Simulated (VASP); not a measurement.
# Ga2AsSe4 (R-3m) in VASP: single point with PBE

Aim: the single point of Ga2AsSe4 with PBE.

All numbers are computed with VASP 6.6.1; they aren't measurements. Logs are shortened: lines on timing, memory, paths and dates and some standing lists are left out, and cuts for length are marked.

**1. The cell of the first run**

Symmetry: R-3m, No. 166, trigonal system. The conventional cell has a = 3.828 Å, b = 3.828 Å, c = 38.611 Å, α = 90.00°, β = 90.00°, γ = 120.00°. Within 3.3 Å of Ga (site symmetry 3m) lie 6 Se at 2.52 to 2.90 Å. Within 3.6 Å of As (site symmetry -3m) lie 6 Se at 2.73 Å. Within 3.3 Å of Se (site symmetry 3m) lie 3 Ga at 2.52 Å. Within 3.6 Å of Se (site symmetry 3m) lie 3 As at 2.73 Å and 3 Ga at 2.90 Å.

**2. Single point, PBE**

Contents of INCAR:

```
PREC     = Accurate       # precision mode
ENCUT    = 500            # plane-wave cutoff, eV
EDIFF    = 1E-6           # SCF threshold, eV
ISMEAR   = 0              # smearing method
SIGMA    = 0.2            # smearing width, eV
LREAL    = False          # projectors in reciprocal space
LASPH    = True           # aspherical terms in the spheres
NELM     = 120            # most SCF steps
ALGO     = Normal         # electronic algorithm
ISIF     = 2              # what is computed and relaxed
LWAVE    = False          # write WAVECAR
LCHARG   = True           # write CHGCAR
GGA      = PE             # functional
LELF     = True           # ELF
LVHAR    = True         
NBANDS   = 36             # bands
GGA_COMPAT= False
```

Contents of KPOINTS:

```
Automatic mesh
0
Gamma
  5 5 5
```

Contents of POSCAR:

```
Ga2AsSe4
1.0
    1.9139008510      1.1049911715     12.8702102242
   -1.9139008510      1.1049911715     12.8702102242
    0.0000000000     -2.2099823430     12.8702102242
Ga As Se
2 1 4
Direct
    0.4234731485      0.4234731485      0.4234731485
    0.5765268515      0.5765268515      0.5765268515
    0.0000000000      0.0000000000      0.0000000000
    0.1215715201      0.1215715201      0.1215715201
    0.8784284799      0.8784284799      0.8784284799
    0.7082130080      0.7082130080      0.7082130080
    0.2917869920      0.2917869920      0.2917869920
```

Potentials or basis: VASP PAW PBE potentials, release 64 (Ga_d, As, Se).

Command:

```bash
$ cat potpaw_PBE.64/Ga_d/POTCAR potpaw_PBE.64/As/POTCAR potpaw_PBE.64/Se/POTCAR > POTCAR
$ mpirun -np 1 vasp_std > vasp.out
```

OUTCAR:

```text
PREC = Accurate
   ENCUT = 500
   EDIFF = 1E-6
   ISMEAR = 0
   LREAL = False
   LASPH = True
   NELM = 120
   ISIF = 2
   GGA = PE

 ion  position               nearest neighbor table
   1  0.423  0.423  0.423-   4 2.52   4 2.52   4 2.52
   2  0.577  0.577  0.577-   5 2.52   5 2.52   5 2.52
   3  0.000  0.000  0.000-   6 2.73   7 2.73   6 2.73   6 2.73   7 2.73   7 2.73
   4  0.122  0.122  0.122-   1 2.52   1 2.52   1 2.52
   5  0.878  0.878  0.878-   2 2.52   2 2.52   2 2.52
   6  0.708  0.708  0.708-   3 2.73   3 2.73   3 2.73
   7  0.292  0.292  0.292-   3 2.73   3 2.73   3 2.73

  LATTYP: Found a trigonal (rhomboedric) cell.
 ALAT       =    13.0585731675
 COS(alpha) =     0.9570387001

  Lattice vectors:

 A1 = (   1.9139008510,   1.1049911715,  12.8702102242)
 A2 = (  -1.9139008510,   1.1049911715,  12.8702102242)
 A3 = (   0.0000000000,  -2.2099823430,  12.8702102242)

Analysis of symmetry for initial positions (statically):
=====================================================================
 Subroutine PRICEL returns:
 Original cell was already a primitive cell.

 Routine SETGRP: Setting up the symmetry group for a
 trigonal (rhombohedral) supercell.

 Subroutine GETGRP returns: Found 12 space group operations
 (whereof 12 operations were pure point group operations)
 out of a pool of 12 trial point group operations.

The static configuration has the point symmetry D_3d.

Analysis of symmetry for dynamics (positions and initial velocities):
=====================================================================
 Subroutine PRICEL returns:
 Original cell was already a primitive cell.

 Routine SETGRP: Setting up the symmetry group for a
 trigonal (rhombohedral) supercell.

 Subroutine GETGRP returns: Found 12 space group operations
 (whereof 12 operations were pure point group operations)
 out of a pool of 12 trial point group operations.

The dynamic configuration has the point symmetry D_3d.

 Subroutine INISYM returns: Found 12 space group operations
 (whereof 12 operations are pure point group operations),
 and found     1 'primitive' translations

----------------------------------------------------------------------------------------

                                     Primitive cell

  volume of cell :     163.3109

  direct lattice vectors                    reciprocal lattice vectors
     1.913900851  1.104991172 12.870210224     0.261246553  0.150830768  0.025899603
    -1.913900851  1.104991172 12.870210224    -0.261246553  0.150830768  0.025899603
     0.000000000 -2.209982343 12.870210224     0.000000000 -0.301661535  0.025899603

  length of vectors
    13.058573168 13.058573168 13.058573168     0.302771319  0.302771319  0.302771319

  position of ions in fractional coordinates (direct lattice)
     0.423473149  0.423473149  0.423473149
     0.576526851  0.576526851  0.576526851
     0.000000000  0.000000000  0.000000000
     0.121571520  0.121571520  0.121571520
     0.878428480  0.878428480  0.878428480
     0.708213008  0.708213008  0.708213008
     0.291786992  0.291786992  0.291786992

  ion indices of the primitive-cell ions
   primitive index   ion index
                 1           1
                 2           2
                 3           3
                 4           4
                 5           5
                 6           6
                 7           7

----------------------------------------------------------------------------------------

 KPOINTS: Automatic mesh

Automatic generation of k-mesh.
 Grid dimensions read from file:
 generate k-points for:    5    5    5

 Generating k-lattice:

  Cartesian coordinates                     Fractional coordinates (reciprocal lattice)
     0.052249311  0.030166154  0.005179921     0.200000000  0.000000000 -0.000000000
    -0.052249311  0.030166154  0.005179921     0.000000000  0.200000000 -0.000000000
     0.000000000 -0.060332307  0.005179921    -0.000000000 -0.000000000  0.200000000

  Length of vectors
     0.060554264  0.060554264  0.060554264

  Shift w.r.t. Gamma in fractional coordinates (k-lattice)
     0.000000000  0.000000000  0.000000000

 Subroutine IBZKPT returns following result:
 ===========================================

 Found     19 irreducible k-points:

 Following reciprocal coordinates:
            Coordinates               Weight
  0.000000  0.000000  0.000000      1.000000
  0.200000  0.000000  0.000000      6.000000
  0.400000  0.000000  0.000000      6.000000
  0.200000  0.200000  0.000000      6.000000
  0.400000  0.200000  0.000000     12.000000
 -0.400000  0.200000 -0.000000     12.000000
[... 11 lines left out ...]
  0.400000  0.400000  0.400000      2.000000
 -0.400000  0.400000  0.400000      6.000000
   k-points           NKPTS =     19   k-points in BZ     NKDIM =     19   number of bands    NBANDS=     36
   number of dos      NEDOS =    301   number of ions     NIONS =      7
   total plane-waves  NPLWV = 884736
   dimension x,y,z NGX =    96 NGY =   96 NGZ =   96
   dimension x,y,z NGXF=   192 NGYF=  192 NGZF=  192
   ions per type =               2   1   4
   NGX,Y,Z   is equivalent  to a cutoff of  12.22, 12.22, 12.22 a.u.
   NGXF,Y,Z  is equivalent  to a cutoff of  24.44, 24.44, 24.44 a.u.
 SYSTEM =  unknown system
   PREC   = accura    normal or accurate (medium, high low for compatibility)
   ISTART =      0    job   : 0-new  1-cont  2-samecut
   ICHARG =      2    charge: 1-file 2-atom 10-const
   ISPIN  =      1    spin polarized calculation?
   LNONCOLLINEAR =      F non collinear calculations
   LSORBIT =      F    spin-orbit coupling
   LASPH  =      T    aspherical Exc in radial PAW
   ENCUT  =  500.0 eV  36.75 Ry    6.06 a.u.  23.81 23.81 23.81*2*pi/ulx,y,z
   NELM   =    120;   NELMIN=  2; NELMDL= -5     # of ELM steps
   EDIFF  = 0.1E-05   stopping-criterion for ELM
   LREAL  =      F    real-space projection
   EDIFFG = 0.1E-04   stopping-criterion for IOM
   NSW    =      0    number of steps for IOM
   IBRION =     -1    ionic relax: 0-MD 1-quasi-New 2-CG
   NFREE  =      0    steps in history (QN), initial steepest desc. (CG)
   ISIF   =      2    stress and relaxation
   ISYM   =      2    0-nonsym 1-usesym 2-fastsym
   POTIM  = 0.5000    time-step for ionic-motion
   TEBEG  =    0.0;   TEEND  =   0.0 temperature during run
   PSTRESS=    0.0 pullay stress
   NELECT =      55.0000    total number of electrons
   NUPDOWN=      -1.0000    fix difference up-down
   EMIN   =  10.00;   EMAX   =-10.00  energy-range for DOS
   EFERMI =   0.00;   METHOD = LEGACY
   ISMEAR =     0;   SIGMA  =   0.20  broadening in eV -4-tet -1-fermi 0-gaus
   EFERMI_NEDOS =   21; number of points for ismear=-14 and -15
   IALGO  =     38    algorithm
   IMIX   =      4    mixing-type and parameters
     AMIX     =   0.40;   BMIX     =  1.00
     AMIX_MAG =   1.60;   BMIX_MAG =  1.00
  volume/ion in A,a.u.               =      23.33       157.44
  Fermi-wavevector in a.u.,A,eV,Ry     =   1.139001  2.152399 17.651148  1.297323
  Thomas-Fermi vector in A             =   2.275705
   LORBIT       =      0    0 simple, 1 ext, 2 COOP (PROOUT), +10 PAW based schemes
   GGA     = PE    functional components
   LHFCALC =     F    Hartree Fock is set to
   AEXX    =    0.0000 exact exchange contribution
   IVDW    =     0    specifies the selected vdW correction
   LEPSILON=     F    determine dielectric tensor
   LRPA    =     F    only Hartree local field effects (RPA)
 non-spin polarized calculation
 Gauss-broadening in eV      SIGMA  =   0.20
  energy-cutoff  :      500.00
  volume of cell :      163.31
 maximum number of plane-waves:      4169
   NGX = 47   NGY = 47   NGZ = 47

 number of electron      55.0000008 magnetization

 Free energy of the ion-electron system (eV)
  ---------------------------------------------------
  ext. energy  EPLUGINS =         0.00000000
  ---------------------------------------------------
  free energy    TOTEN  =       -26.66436419 eV

  energy without entropy =      -26.62010683  energy(sigma->0) =      -26.64223551

 E-fermi :   3.9296     XC(G=0):  -9.5829

 val. band max:        3.8998940420   @ k =  -0.4000   0.4000   0.0000
 cond. band min:       3.9710321606   @ k =  -0.2000   0.4000   0.2000
 fundamental gap:      0.0711381186
 Fermi energy:         3.9296369392

 k-point     1 :       0.0000    0.0000    0.0000
  band No.  band energies     occupation
      1     -11.2722      2.00000
      2     -11.0578      2.00000
      3     -11.0578      2.00000
      4     -11.0578      2.00000
      5     -11.0578      2.00000
      6     -11.0564      2.00000
[... 28 lines left out ...]
     35       8.3074      0.00000
     36       8.3074      0.00000

 k-point     2 :       0.2000    0.0000    0.0000
  band No.  band energies     occupation
      1     -11.1525      2.00000
      2     -11.1394      2.00000
      3     -11.0523      2.00000
      4     -11.0522      2.00000
      5     -11.0304      2.00000
      6     -11.0277      2.00000
[... 28 lines left out ...]
     35       9.0412      0.00000
     36       9.1099      0.00000

 k-point     3 :       0.4000    0.0000    0.0000
  band No.  band energies     occupation
      1     -11.2291      2.00000
      2     -11.2259      2.00000
      3     -11.0484      2.00000
      4     -11.0483      2.00000
      5     -11.0248      2.00000
      6     -11.0241      2.00000
[... 28 lines left out ...]
     35       8.4417      0.00000
     36       9.5612      0.00000
[... 547 lines left out ...]
 k-point    18 :       0.4000    0.4000    0.4000
  band No.  band energies     occupation
      1     -11.2703      2.00000
      2     -11.0578      2.00000
      3     -11.0578      2.00000
      4     -11.0578      2.00000
      5     -11.0578      2.00000
      6     -11.0565      2.00000
[... 28 lines left out ...]
     35       8.3790      0.00000
     36       8.3790      0.00000

 k-point    19 :      -0.4000    0.4000    0.4000
  band No.  band energies     occupation
      1     -11.1521      2.00000
      2     -11.1403      2.00000
      3     -11.0523      2.00000
      4     -11.0522      2.00000
      5     -11.0304      2.00000
      6     -11.0276      2.00000
[... 28 lines left out ...]
     35       8.9805      0.00000
     36       9.0188      0.00000

------------------------ aborting loop because EDIFF is reached ----------------------------------------

  FORCE on cell =-STRESS in cart. coord.  units (eV):
  Direction    XX          YY          ZZ          XY          YZ          ZX
  --------------------------------------------------------------------------------------
  -------------------------------------------------------------------------------------
  Total       -0.1079156     -0.1079156      0.0804493      0.0000000      0.0000000      0.0000000
  in kB       -1.0587160     -1.0587160      0.7892552      0.0000000      0.0000000      0.0000000
  external PRESSURE =      -0.4427256 kB  Pullay stress =       0.0000000 kB

 VOLUME and BASIS-vectors are now :
 -----------------------------------------------------------------------------
  energy-cutoff  :      500.00
  volume of cell :      163.31
      direct lattice vectors                 reciprocal lattice vectors
     1.913900851  1.104991172 12.870210224     0.261246553  0.150830768  0.025899603
    -1.913900851  1.104991172 12.870210224    -0.261246553  0.150830768  0.025899603
     0.000000000 -2.209982343 12.870210224     0.000000000 -0.301661535  0.025899603

 POSITION                                       TOTAL-FORCE (eV/Angst)
 -----------------------------------------------------------------------------------
      0.00000      0.00000     16.35057         0.000000     -0.000000     -0.009592
      0.00000      0.00000     22.26007         0.000000      0.000000      0.009592
      0.00000      0.00000      0.00000         0.000000     -0.000000     -0.000000
      0.00000      0.00000      4.69395         0.000000     -0.000000     -0.019308
      0.00000      0.00000     33.91668         0.000000     -0.000000      0.019308
      0.00000      0.00000     27.34455         0.000000     -0.000000      0.010310
      0.00000      0.00000     11.26608         0.000000      0.000000     -0.010310
 -----------------------------------------------------------------------------------
    total drift:                               -0.000000      0.000000      0.000000

  FREE ENERGIE OF THE ION-ELECTRON SYSTEM (eV)
  ---------------------------------------------------
  free  energy   TOTEN  =       -26.6643641900 eV

  energy  without entropy=      -26.6201068272  energy(sigma->0) =      -26.64223551
```

It took 21 min on 1 thread of Intel Xeon (Emerald Rapids), shared host; peak memory 1.5 GiB.

Results:

| Item | Value |
| --- | --- |
| Free energy | -26.6644 eV |
| Pressure | 0.0 GPa |
| Largest force | 0.019 eV/Å |
| Band gap on the k mesh | zero (an odd number of electrons rules out a gap without spin polarisation) |

Forces on the atoms (eV/Å):
```
Ga   0.000  0.000 -0.010
Ga   0.000  0.000  0.010
As   0.000  0.000  0.000
Se   0.000  0.000 -0.019
Se   0.000  0.000  0.019
Se   0.000  0.000  0.010
Se   0.000  0.000 -0.010
```

Caveat: the k points lie up to 0.38 Å⁻¹ apart, too coarse for converged energies and pressures of a metal; an odd number of electrons without spin polarisation forces a metal; a magnetic or distorted state may lie lower.

The gap in the log of VASP goes by the Fermi energy; the results here count the filled bands.